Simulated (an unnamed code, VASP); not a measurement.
One calculation of Sc4Al, two programs

```xyz
10
Lattice="-3.5110 -3.5395 2.2341 -3.5424 3.5709 2.2356 -7.0519 0.0305 -4.4664" Properties=species:S:1:pos:R:3 pbc="T T T"
Sc   -7.8248    2.1723   -2.2300
Sc   -4.2870   -1.3927   -0.0017
Sc   -9.1615   -0.7231   -2.2309
Sc   -5.6493    2.8143    0.0023
Sc   -8.4548   -2.7527   -0.0010
Sc   -4.9443    0.7883    2.2376
Sc   -9.8230    1.4542    0.0018
Sc   -6.2784   -2.1135    2.2354
Al    0.0007    0.0008    0.0009
Al   -7.0513    0.0306    0.0002
```

Change from the starting cell: cell x2, atoms moved at random (sigma 0.05 Å) and cell strained at random (1.5 %), then relaxed without symmetry.

Alike in both runs: functional PBE; k mesh 4 × 4 × 4; occupations gaussian, width 0.2 eV; no spin polarisation.

The unnamed code relaxed the structure, and its values are those at the end. VASP's run is a single point on that final structure, the one shown.

```csv
,VASP,unnamed code
version,VASP 6.6.1,unnamed code
potentials or method,"VASP PAW PBE potentials, release 64 (Sc_sv, Al)","scalar-relativistic, plane waves, PAW"
plane-wave cutoff (eV),520,420
valence electrons in the cell,94,94
```

```csv
,VASP,unnamed code,unnamed code less VASP
gap on the k mesh at the Fermi level (eV),none,none,-
pressure (GPa),0.0,0.0,-0.04
rms of the force components (eV/Å),0.010,0.010,-0.0001
```

A gap of «none» marks a metal or a gap that the smearing closes.

How long it took:

- unnamed code: 155 s of wall time on 1 thread of an Intel Xeon Platinum 8259CL (Skylake/Cascade Lake), started by `dft run input.yaml --threads 1 --pin off --max-ram 3072MiB --backend cpu --events-out ev --progress --plain --runs-dir out`.

Each run was timed once on a shared host, so it is rough. The unnamed code's time covers its whole relaxation, of 4 steps. The unnamed code was a development build.
